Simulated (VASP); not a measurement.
# Sn (Fddd) in VASP: notebook

Runs on Sn. Level: PBE. Tasks: single point.

Program: VASP 6.6.1. These are calculated values, not measurements. Logs are shortened: lines on timing, memory, paths and dates and some standing lists are left out, and cuts for length are marked.

## (1) The cell of the first run

Symmetry: Fddd, No. 70, orthorhombic system. The conventional cell has a = 5.923 Å, b = 6.491 Å, c = 7.059 Å, α = 90.00°, β = 90.00°, γ = 90.00°. Within 3.7 Å of Sn (site symmetry 222) lie 4 Sn at 2.82 Å.

## (2) Single point, PBE (strain +0.0875 x Voigt [1, -1, 0, 0, 0, 0])

Contents of INCAR:

```
  ALGO = Fast
  EDIFF = 1E-6
  ENCUT = 520
  GGA = PE
  ISIF = 2
  ISMEAR = 0
  LASPH = T
  LCHARG = F
  LREAL = F
  LWAVE = F
  NBANDS = 21
  NELM = 100
  PREC = Accurate
  SIGMA = 0.15
```

Contents of KPOINTS:

```
k-points
0
Gamma
  12 12 12
```

Contents of POSCAR:

```
Sn
1.0
    0.0000000000      2.9616100000      3.2456000000
    3.5295900000      0.0000000000      3.2456000000
    3.5295900000      2.9616100000      0.0000000000
Sn
2
Direct
    0.5000000000      0.5000000000      0.5000000000
    0.7500000000      0.7500000000      0.7500000000
```

Potentials or basis: VASP PAW PBE potentials, release 64 (Sn_d).

The run is started by

```console
$ cat potpaw_PBE.64/Sn_d/POTCAR > POTCAR
$ mpirun -np 1 vasp_std > vasp.out
```

OUTCAR:

```text
EDIFF = 1E-6
   ENCUT = 520
   GGA = PE
   ISIF = 2
   ISMEAR = 0
   LASPH = T
   LREAL = F
   NELM = 100
   PREC = Accurate

 ion  position               nearest neighbor table
   1  0.500  0.500  0.500-   2 2.82   2 2.82   2 2.82   2 2.82
   2  0.750  0.750  0.750-   1 2.82   1 2.82   1 2.82   1 2.82

  LATTYP: Found a face centered orthorhombic cell.
 ALAT       =     5.9232200000
 B/A-ratio  =     1.0958904110
 C/A-ratio  =     1.1917808219

  Lattice vectors:

 A1 = (  -3.5295900000,   0.0000000000,  -3.2456000000)
 A2 = (  -3.5295900000,   2.9616100000,   0.0000000000)
 A3 = (   0.0000000000,   2.9616100000,  -3.2456000000)

Analysis of symmetry for initial positions (statically):
=====================================================================
 Subroutine PRICEL returns:
 Original cell was already a primitive cell.

 Routine SETGRP: Setting up the symmetry group for a
 face centered orthorhombic supercell.

 Subroutine GETGRP returns: Found  8 space group operations
 (whereof  4 operations were pure point group operations)
 out of a pool of  8 trial point group operations.

The static configuration has the point symmetry D_2 .
 The point group associated with its full space group is D_2h.

Analysis of symmetry for dynamics (positions and initial velocities):
=====================================================================
 Subroutine PRICEL returns:
 Original cell was already a primitive cell.

 Routine SETGRP: Setting up the symmetry group for a
 face centered orthorhombic supercell.

 Subroutine GETGRP returns: Found  8 space group operations
 (whereof  4 operations were pure point group operations)
 out of a pool of  8 trial point group operations.

The dynamic configuration has the point symmetry D_2 .
 The point group associated with its full space group is D_2h.

 Subroutine INISYM returns: Found  8 space group operations
 (whereof  4 operations are pure point group operations),
 and found     1 'primitive' translations

----------------------------------------------------------------------------------------

                                     Primitive cell

  volume of cell :      67.8543

  direct lattice vectors                    reciprocal lattice vectors
     0.000000000  2.961610000  3.245600000    -0.141659513  0.168827091  0.154054720
     3.529590000  0.000000000  3.245600000     0.141659513 -0.168827091  0.154054720
     3.529590000  2.961610000  0.000000000     0.141659513  0.168827091 -0.154054720
[... 83 lines left out ...]
   NELM   =    100;   NELMIN=  2; NELMDL= -5     # of ELM steps
   EDIFF  = 0.1E-05   stopping-criterion for ELM
   LREAL  =      F    real-space projection
   EDIFFG = 0.1E-04   stopping-criterion for IOM
   NSW    =      0    number of steps for IOM
   IBRION =     -1    ionic relax: 0-MD 1-quasi-New 2-CG
   NFREE  =      0    steps in history (QN), initial steepest desc. (CG)
   ISIF   =      2    stress and relaxation
   ISYM   =      2    0-nonsym 1-usesym 2-fastsym
   POTIM  = 0.5000    time-step for ionic-motion
   TEBEG  =    0.0;   TEEND  =   0.0 temperature during run
   PSTRESS=    0.0 pullay stress
   NELECT =      28.0000    total number of electrons
   NUPDOWN=      -1.0000    fix difference up-down
   EMIN   =  10.00;   EMAX   =-10.00  energy-range for DOS
   EFERMI =   0.00;   METHOD = LEGACY
   ISMEAR =     0;   SIGMA  =   0.15  broadening in eV -4-tet -1-fermi 0-gaus
   EFERMI_NEDOS =   21; number of points for ismear=-14 and -15
   IALGO  =     68    algorithm
   IMIX   =      4    mixing-type and parameters
     AMIX     =   0.40;   BMIX     =  1.00
     AMIX_MAG =   1.60;   BMIX_MAG =  1.00
  volume/ion in A,a.u.               =      33.93       228.95
  Fermi-wavevector in a.u.,A,eV,Ry     =   1.218808  2.303212 20.211343  1.485492
  Thomas-Fermi vector in A             =   2.354081
   LORBIT       =      0    0 simple, 1 ext, 2 COOP (PROOUT), +10 PAW based schemes
   GGA     = PE    functional components
   LHFCALC =     F    Hartree Fock is set to
   AEXX    =    0.0000 exact exchange contribution
   IVDW    =     0    specifies the selected vdW correction
   LEPSILON=     F    determine dielectric tensor
   LRPA    =     F    only Hartree local field effects (RPA)
 non-spin polarized calculation
 RMM-DIIS sequential band-by-band and
 Gauss-broadening in eV      SIGMA  =   0.15
  energy-cutoff  :      520.00
  volume of cell :       67.85
 maximum number of plane-waves:      1843
 NGX is ok and might be reduce to    36

 number of electron      28.0000010 magnetization

 Free energy of the ion-electron system (eV)
  ---------------------------------------------------
  ext. energy  EPLUGINS =         0.00000000
  ---------------------------------------------------
  free energy    TOTEN  =        -7.54299406 eV

  energy without entropy =       -7.54091565  energy(sigma->0) =       -7.54195486

 E-fermi :   5.7903     XC(G=0):  -8.9357

 val. band max:        5.7731887699   @ k =   0.3333   0.0000   0.3333
 cond. band min:       5.8009910396   @ k =   0.2500   0.0833   0.0833
 fundamental gap:      0.0278022697
 Fermi energy:         5.7902763630

 k-point     1 :       0.0000    0.0000    0.0000
  band No.  band energies     occupation
      1     -16.0081      2.00000
      2     -15.9659      2.00000
      3     -15.9410      2.00000
      4     -15.9237      2.00000
      5     -15.9007      2.00000
      6     -15.6648      2.00000
[... 565 lines left out ...]
     20      13.8245      0.00000
     21      14.5683      0.00000

 [... further k-points ...]

------------------------ aborting loop because EDIFF is reached ----------------------------------------

  FORCE on cell =-STRESS in cart. coord.  units (eV):
  Direction    XX          YY          ZZ          XY          YZ          ZX
  --------------------------------------------------------------------------------------
  -------------------------------------------------------------------------------------
  Total        0.2412079      2.2270374      1.7149457      0.0000000      0.0000000      0.0000000
  in kB        5.6954099     52.5848901     40.4933617      0.0000000      0.0000000      0.0000000
  external PRESSURE =      32.9245539 kB  Pullay stress =       0.0000000 kB

 VOLUME and BASIS-vectors are now :
 -----------------------------------------------------------------------------
  energy-cutoff  :      520.00
  volume of cell :       67.85
      direct lattice vectors                 reciprocal lattice vectors
     0.000000000  2.961610000  3.245600000    -0.141659513  0.168827091  0.154054720
     3.529590000  0.000000000  3.245600000     0.141659513 -0.168827091  0.154054720
     3.529590000  2.961610000  0.000000000     0.141659513  0.168827091 -0.154054720

 POSITION                                       TOTAL-FORCE (eV/Angst)
 -----------------------------------------------------------------------------------
      3.52959      2.96161      3.24560        -0.000000     -0.000000     -0.000000
      5.29439      4.44241      4.86840         0.000000      0.000000      0.000000
 -----------------------------------------------------------------------------------
    total drift:                                0.000000      0.000000      0.000000

  FREE ENERGIE OF THE ION-ELECTRON SYSTEM (eV)
  ---------------------------------------------------
  free  energy   TOTEN  =        -7.5429940650 eV

  energy  without entropy=       -7.5409156530  energy(sigma->0) =       -7.54195486
```

OSZICAR:

```text
N       E                     dE             d eps       ncg     rms          rms(c)
DAV:   1     0.229236747809E+03    0.22924E+03   -0.14864E+04 11913   0.195E+03
DAV:   2     0.173627786623E+02   -0.21187E+03   -0.20731E+03 11800   0.447E+02
DAV:   3    -0.680113524775E+01   -0.24164E+02   -0.24005E+02 13800   0.140E+02
DAV:   4    -0.757858562250E+01   -0.77745E+00   -0.77703E+00 13435   0.284E+01
DAV:   5    -0.760499961596E+01   -0.26414E-01   -0.26414E-01 16933   0.508E+00    0.316E+00
RMM:   6    -0.756134680953E+01    0.43653E-01   -0.22815E-02 14835   0.182E+00    0.187E+00
RMM:   7    -0.754063747461E+01    0.20709E-01   -0.51386E-02 15444   0.228E+00    0.159E-01
RMM:   8    -0.754240777927E+01   -0.17703E-02   -0.80735E-03 14980   0.833E-01    0.522E-02
RMM:   9    -0.754290690517E+01   -0.49913E-03   -0.30622E-03 17031   0.545E-01    0.488E-02
RMM:  10    -0.754298183132E+01   -0.74926E-04   -0.75587E-04 16868   0.239E-01    0.129E-02
RMM:  11    -0.754299271529E+01   -0.10884E-04   -0.10548E-04 18755   0.803E-02    0.359E-03
RMM:  12    -0.754299380988E+01   -0.10946E-05   -0.12873E-05 15935   0.281E-02    0.120E-03
RMM:  13    -0.754299406496E+01   -0.25509E-06   -0.26759E-06 10407   0.132E-02
   1 F= -.75429941E+01 E0= -.75419549E+01  d E =-.207841E-02
```

Wall time 3.7 min (1 thread of Intel Xeon Platinum 8488C (Sapphire Rapids), shared host); peak memory 0.43 GiB.

What came out:

* Free energy: -7.5430 eV
* Pressure: 3.3 GPa
* Band gap on the k mesh: zero (bands 14 and 15 overlap by 0.52 eV)

Caveat: the cell differs from its parent crystal (strain +0.0875 x Voigt [1, -1, 0, 0, 0, 0]); the cell stands under pressure; spin-orbit coupling is left out, which moves the levels of the heavy elements.

## (3) Single point, PBE (strain +0.0750 x Voigt [1, -1, 0, 0, 0, 0])

Contents of INCAR:

```
PREC     = Accurate       # precision mode
ENCUT    = 520            # plane-wave cutoff, eV
EDIFF    = 1E-7           # SCF threshold, eV
ISMEAR   = 0              # smearing method
SIGMA    = 0.15           # smearing width, eV
LREAL    = F              # projectors in reciprocal space
LASPH    = T              # aspherical terms in the spheres
NELM     = 100            # most SCF steps
ALGO     = Fast           # electronic algorithm
ISIF     = 2              # what is computed and relaxed
LWAVE    = F              # write WAVECAR
LCHARG   = T              # write CHGCAR
GGA      = PE             # functional
LELF     = T              # ELF
LVHAR    = T            
NBANDS   = 21             # bands
```

Contents of KPOINTS:

```
regular mesh
0
Gamma
  12 12 12
```

Contents of POSCAR:

```
Sn
1.0
    0.0000000000      3.0021800000      3.2456000000
    3.4890200000      0.0000000000      3.2456000000
    3.4890200000      3.0021800000      0.0000000000
Sn
2
Direct
    0.5000000000      0.5000000000      0.5000000000
    0.7500000000      0.7500000000      0.7500000000
```

Potentials or basis: VASP PAW PBE potentials, release 64 (Sn_d).

The run is started by

```console
$ cat potpaw_PBE.64/Sn_d/POTCAR > POTCAR
$ mpirun -np 1 vasp_std > vasp.out
```

It took 4.9 min on 1 thread of Intel Xeon Platinum 8488C (Sapphire Rapids), shared host; peak memory 0.44 GiB.

The run converged. Its results:

* Free energy: -7.5691 eV
* Pressure: 3.3 GPa
* Band gap on the k mesh: zero (bands 14 and 15 overlap by 0.42 eV)

Stress tensor (GPa, compression positive):
```
0.95 0.00 0.00
0.00 5.07 0.00
0.00 0.00 3.84
```

Levels at points of the mesh, in eV from the Fermi level:
```csv
k point,band 10,band 11,band 12,band 13,band 14,band 15,band 16,band 17,band 18,band 19
"(0.00, 0.00, 0.00)",-21.35,-10.68,-0.79,-0.52,0.08,0.49,1.85,2.18,2.46,4.99
"(0.50, 0.00, 0.00)",-21.31,-9.03,-6.37,-1.63,-0.72,-0.26,2.98,3.58,5.72,7.88
"(0.50, 0.50, 0.00)",-21.32,-7.57,-7.57,-2.47,-2.47,0.76,0.76,6.90,6.90,8.26
"(0.50, 0.00, 0.50)",-21.36,-7.30,-7.30,-2.91,-2.91,0.31,0.31,7.48,7.48,8.91
"(0.00, 0.50, 0.50)",-21.29,-7.84,-7.84,-2.09,-2.09,1.25,1.25,7.34,7.34,8.69
```

Caveat: the cell differs from its parent crystal (strain +0.0750 x Voigt [1, -1, 0, 0, 0, 0]); the cell stands under pressure; spin-orbit coupling is left out, which moves the levels of the heavy elements.

The gap in the log of VASP goes by the Fermi energy; the results here count the filled bands.